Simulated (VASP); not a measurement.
# SiC in VASP: single point with LDA

Aim: the single point of SiC with LDA.

All numbers are computed with VASP 6.6.1; they aren't measurements. Logs are shortened: lines on timing, memory, paths and dates and some standing lists are left out, and cuts for length are marked.

**1. The cell of the first run**

The cell holds a sheet with vacuum, 2 atoms: a = 3.067 Å, b = 3.067 Å, c = 23.800 Å, α = 90.00°, β = 90.00°, γ = 120.00°.

**2. Single point, LDA**

INCAR reads:

```
ALGO = Normal
DIPOL = 0.5 0.5 0.294
EDIFF = 1E-6
ENCUT = 520
GGA_COMPAT = F
IDIPOL = 3
ISIF = 2
ISMEAR = 0
LASPH = T
LCHARG = F
LDIPOL = T
LREAL = F
LWAVE = F
NBANDS = 11
NELM = 120
NELMDL = -8
PREC = Accurate
SIGMA = 0.03
```

KPOINTS reads:

```
k-points
0
Gamma
  12 12 1
```

POSCAR reads:

```
SiC
1.0
    3.0665690523      0.0000000000      0.0000000000
   -1.5332845261      2.6557267017      0.0000000000
    0.0000000000      0.0000000000     23.8000000000
Si C
1 1
Direct
    0.3333333333      0.6666666667      0.2941176471
    0.6666666667      0.3333333333      0.2941176471
```

Potentials or basis: VASP PAW LDA potentials, release 64 (Si, C).

On the command line:

```console
cat potpaw_LDA.64/Si/POTCAR potpaw_LDA.64/C/POTCAR > POTCAR
mpirun -np 1 vasp_std > vasp.out
```

OUTCAR:

```text
EDIFF = 1E-6
   ENCUT = 520
   ISIF = 2
   ISMEAR = 0
   LASPH = T
   LREAL = F
   NELM = 120
   NELMDL = -8
   PREC = Accurate

 ion  position               nearest neighbor table
   1  0.333  0.667  0.294-   2 1.77   2 1.77   2 1.77
   2  0.667  0.333  0.294-   1 1.77   1 1.77   1 1.77

  LATTYP: Found a hexagonal cell.
 ALAT       =     3.0665690523
 C/A-ratio  =     7.7611166075

  Lattice vectors:

 A1 = (   3.0665690523,   0.0000000000,   0.0000000000)
 A2 = (  -1.5332845261,   2.6557267017,   0.0000000000)
 A3 = (   0.0000000000,   0.0000000000,  23.8000000000)

Analysis of symmetry for initial positions (statically):
=====================================================================
 Subroutine PRICEL returns:
 Original cell was already a primitive cell.

 Routine SETGRP: Setting up the symmetry group for a
 hexagonal supercell.

 Subroutine GETGRP returns: Found 12 space group operations
 (whereof  6 operations were pure point group operations)
 out of a pool of 24 trial point group operations.

The static configuration has the point symmetry C_3v.
 The point group associated with its full space group is D_3h.

Analysis of symmetry for dynamics (positions and initial velocities):
=====================================================================
 Subroutine PRICEL returns:
 Original cell was already a primitive cell.

 Routine SETGRP: Setting up the symmetry group for a
 hexagonal supercell.

 Subroutine GETGRP returns: Found 12 space group operations
 (whereof  6 operations were pure point group operations)
 out of a pool of 24 trial point group operations.

The dynamic configuration has the point symmetry C_3v.
 The point group associated with its full space group is D_3h.

 Subroutine INISYM returns: Found 12 space group operations
 (whereof  6 operations are pure point group operations),
 and found     1 'primitive' translations

----------------------------------------------------------------------------------------

                                     Primitive cell

  volume of cell :     193.8265

  direct lattice vectors                    reciprocal lattice vectors
     3.066569052  0.000000000  0.000000000     0.326097336  0.188272385  0.000000000
    -1.533284526  2.655726702  0.000000000     0.000000000  0.376544770  0.000000000
     0.000000000  0.000000000 23.800000000     0.000000000  0.000000000  0.042016807

  length of vectors
     3.066569052  3.066569052 23.800000000     0.376544770  0.376544770  0.042016807

  position of ions in fractional coordinates (direct lattice)
     0.333333333  0.666666667  0.294117647
     0.666666667  0.333333333  0.294117647

  ion indices of the primitive-cell ions
   primitive index   ion index
                 1           1
                 2           2

----------------------------------------------------------------------------------------

 KPOINTS: k-points

Automatic generation of k-mesh.
 Grid dimensions read from file:
 generate k-points for:   12   12    1

 Generating k-lattice:

  Cartesian coordinates                     Fractional coordinates (reciprocal lattice)
     0.027174778  0.015689365  0.000000000     0.083333333 -0.000000000  0.000000000
     0.000000000  0.031378731  0.000000000     0.000000000  0.083333333  0.000000000
     0.000000000  0.000000000  0.042016807     0.000000000  0.000000000  1.000000000

  Length of vectors
     0.031378731  0.031378731  0.042016807

  Shift w.r.t. Gamma in fractional coordinates (k-lattice)
     0.000000000  0.000000000  0.000000000

 Subroutine IBZKPT returns following result:
 ===========================================

 Found     19 irreducible k-points:

 Following reciprocal coordinates:
            Coordinates               Weight
  0.000000  0.000000  0.000000      1.000000
  0.083333  0.000000  0.000000      6.000000
  0.166667  0.000000  0.000000      6.000000
  0.250000  0.000000  0.000000      6.000000
  0.333333 -0.000000  0.000000      6.000000
  0.416667  0.000000  0.000000      6.000000
[... 11 lines left out ...]
  0.333333  0.250000  0.000000     12.000000
  0.333333  0.333333  0.000000      2.000000
   k-points           NKPTS =     19   k-points in BZ     NKDIM =     19   number of bands    NBANDS=     11
   number of dos      NEDOS =    301   number of ions     NIONS =      2
   total plane-waves  NPLWV = 103680
   dimension x,y,z NGX =    24 NGY =   24 NGZ =  180
   dimension x,y,z NGXF=    48 NGYF=   48 NGZF=  360
   ions per type =               1   1
   NGX,Y,Z   is equivalent  to a cutoff of  13.01, 13.01, 12.57 a.u.
   NGXF,Y,Z  is equivalent  to a cutoff of  26.02, 26.02, 25.15 a.u.
 SYSTEM =  unknown system
   PREC   = accura    normal or accurate (medium, high low for compatibility)
   ISTART =      0    job   : 0-new  1-cont  2-samecut
   ICHARG =      2    charge: 1-file 2-atom 10-const
   ISPIN  =      1    spin polarized calculation?
   LNONCOLLINEAR =      F non collinear calculations
   LSORBIT =      F    spin-orbit coupling
   LASPH  =      T    aspherical Exc in radial PAW
   ENCUT  =  520.0 eV  38.22 Ry    6.18 a.u.   5.70  5.70 44.25*2*pi/ulx,y,z
   NELM   =    120;   NELMIN=  2; NELMDL= -8     # of ELM steps
   EDIFF  = 0.1E-05   stopping-criterion for ELM
   LREAL  =      F    real-space projection
   EDIFFG = 0.1E-04   stopping-criterion for IOM
   NSW    =      0    number of steps for IOM
   IBRION =     -1    ionic relax: 0-MD 1-quasi-New 2-CG
   NFREE  =      0    steps in history (QN), initial steepest desc. (CG)
   ISIF   =      2    stress and relaxation
   ISYM   =      2    0-nonsym 1-usesym 2-fastsym
   POTIM  = 0.5000    time-step for ionic-motion
   TEBEG  =    0.0;   TEEND  =   0.0 temperature during run
   PSTRESS=    0.0 pullay stress
   NELECT =       8.0000    total number of electrons
   NUPDOWN=      -1.0000    fix difference up-down
   EMIN   =  10.00;   EMAX   =-10.00  energy-range for DOS
   EFERMI =   0.00;   METHOD = LEGACY
   ISMEAR =     0;   SIGMA  =   0.03  broadening in eV -4-tet -1-fermi 0-gaus
   EFERMI_NEDOS =   21; number of points for ismear=-14 and -15
   IALGO  =     38    algorithm
   IMIX   =      4    mixing-type and parameters
     AMIX     =   0.40;   BMIX     =  1.00
     AMIX_MAG =   1.60;   BMIX_MAG =  1.00
  volume/ion in A,a.u.               =      96.91       654.00
  Fermi-wavevector in a.u.,A,eV,Ry     =   0.565762  1.069135  4.355044  0.320087
  Thomas-Fermi vector in A             =   1.603876
   LORBIT       =      0    0 simple, 1 ext, 2 COOP (PROOUT), +10 PAW based schemes
   GGA     = CA    functional components
   LHFCALC =     F    Hartree Fock is set to
   AEXX    =    0.0000 exact exchange contribution
   IVDW    =     0    specifies the selected vdW correction
   LEPSILON=     F    determine dielectric tensor
   LRPA    =     F    only Hartree local field effects (RPA)
 non-spin polarized calculation
 Gauss-broadening in eV      SIGMA  =   0.03
  energy-cutoff  :      520.00
  volume of cell :      193.83
 maximum number of plane-waves:      5260
 NGX is ok and might be reduce to    24

 dipolmoment           0.000000      0.000000     -0.000001 electrons x Angstroem

 number of electron       7.9999999 magnetization

 dipolmoment           0.000000      0.000000      0.000006 electrons x Angstroem

 Free energy of the ion-electron system (eV)
  ---------------------------------------------------
  ext. energy  EPLUGINS =         0.00000000
  ---------------------------------------------------
  free energy    TOTEN  =       -15.34848700 eV

  energy without entropy =      -15.34848700  energy(sigma->0) =      -15.34848700

 E-fermi :  -3.6501     XC(G=0):  -1.8960

 val. band max:       -3.8455584124   @ k =   0.3333   0.3333   0.0000
 cond. band min:      -1.3272599355   @ k =   0.5000   0.0000   0.0000
 fundamental gap:      2.5182984769
 Fermi energy:        -3.6501056598

 k-point     1 :       0.0000    0.0000    0.0000
  band No.  band energies     occupation
      1     -17.5257      2.00000
      2      -7.7196      2.00000
      3      -5.1415      2.00000
      4      -5.1415      2.00000
      5      -0.7312      0.00000
      6       1.0843      0.00000
      7       1.4335      0.00000
      8       2.0125      0.00000
      9       2.0395      0.00000
     10       3.0764      0.00000
     11       3.3998      0.00000

 k-point     2 :       0.0833    0.0000    0.0000
  band No.  band energies     occupation
      1     -17.4087      2.00000
      2      -7.5971      2.00000
      3      -5.6315      2.00000
      4      -5.2790      2.00000
      5      -0.5505      0.00000
      6       1.2137      0.00000
      7       1.5834      0.00000
      8       2.1491      0.00000
      9       2.1974      0.00000
     10       3.1702      0.00000
     11       3.5866      0.00000

 k-point     3 :       0.1667    0.0000    0.0000
  band No.  band energies     occupation
      1     -17.0613      2.00000
      2      -7.2335      2.00000
      3      -6.8229      2.00000
      4      -5.6193      2.00000
      5      -0.1163      0.00000
      6       1.5665      0.00000
      7       2.0075      0.00000
      8       2.3586      0.00000
      9       2.5314      0.00000
     10       2.9701      0.00000
     11       3.5972      0.00000
[... 197 lines left out ...]
 k-point    18 :       0.3333    0.2500    0.0000
  band No.  band energies     occupation
      1     -14.0742      2.00000
      2     -11.1118      2.00000
      3      -9.0832      2.00000
      4      -4.1225      2.00000
      5      -1.0870      0.00000
      6       2.9766      0.00000
      7       3.3869      0.00000
      8       4.5130      0.00000
      9       6.4309      0.00000
     10       6.7142      0.00000
     11       6.9759      0.00000

 k-point    19 :       0.3333    0.3333    0.0000
  band No.  band energies     occupation
      1     -13.8221      2.00000
      2     -11.0911      2.00000
      3      -9.6048      2.00000
      4      -3.8456      2.00000
      5      -1.2599      0.00000
      6       2.9576      0.00000
      7       3.4617      0.00000
      8       4.9337      0.00000
      9       6.8486      0.00000
     10       7.8879      0.00000
     11       7.9594      0.00000

------------------------ aborting loop because EDIFF is reached ----------------------------------------

 vacuum level on the upper side and lower side of the slab       (xc-potential included)        -0.008        -0.008

  FORCE on cell =-STRESS in cart. coord.  units (eV):
  Direction    XX          YY          ZZ          XY          YZ          ZX
  --------------------------------------------------------------------------------------
  -------------------------------------------------------------------------------------
  Total        0.0490233      0.0490233     -0.0067680      0.0000000      0.0000000      0.0000000
  in kB        0.4052285      0.4052285     -0.0559444      0.0000000      0.0000000      0.0000000
  external PRESSURE =       0.2515042 kB  Pullay stress =       0.0000000 kB

 VOLUME and BASIS-vectors are now :
 -----------------------------------------------------------------------------
  energy-cutoff  :      520.00
  volume of cell :      193.83
      direct lattice vectors                 reciprocal lattice vectors
     3.066569052  0.000000000  0.000000000     0.326097336  0.188272385  0.000000000
    -1.533284526  2.655726702  0.000000000     0.000000000  0.376544770  0.000000000
     0.000000000  0.000000000 23.800000000     0.000000000  0.000000000  0.042016807

 POSITION                                       TOTAL-FORCE (eV/Angst)
 -----------------------------------------------------------------------------------
     -0.00000      1.77048      7.00000         0.000000     -0.000000      0.000000
      1.53328      0.88524      7.00000        -0.000000      0.000000     -0.000000
 -----------------------------------------------------------------------------------
    total drift:                                0.000000     -0.000000      0.000059

  FREE ENERGIE OF THE ION-ELECTRON SYSTEM (eV)
  ---------------------------------------------------
  free  energy   TOTEN  =       -15.3484869997 eV

  energy  without entropy=      -15.3484869997  energy(sigma->0) =      -15.34848700

 vacuum level on the upper side and lower side of the slab         1.417         1.417
```

It took 52 s on 1 thread of Intel Xeon Platinum 8259CL at 2.50GHz (Skylake/Cascade Lake), shared host; peak memory 0.25 GiB.

What came out:

| Quantity | Value |
| --- | --- |
| Free energy | -15.3485 eV |
| Band gap on the k mesh | 2.52 eV (least direct gap 2.59 eV) |

Levels at points of the mesh, in eV from the valence-band top:
```tsv
k point	band 1	band 2	band 3	band 4	band 5	band 6	band 7	band 8
(0.00, 0.00, 0.00)	-13.68	-3.87	-1.30	-1.30	3.11	4.93	5.28	5.86
(0.50, 0.00, 0.00)	-10.60	-7.93	-2.84	-0.72	2.52	3.94	8.02	9.27
```
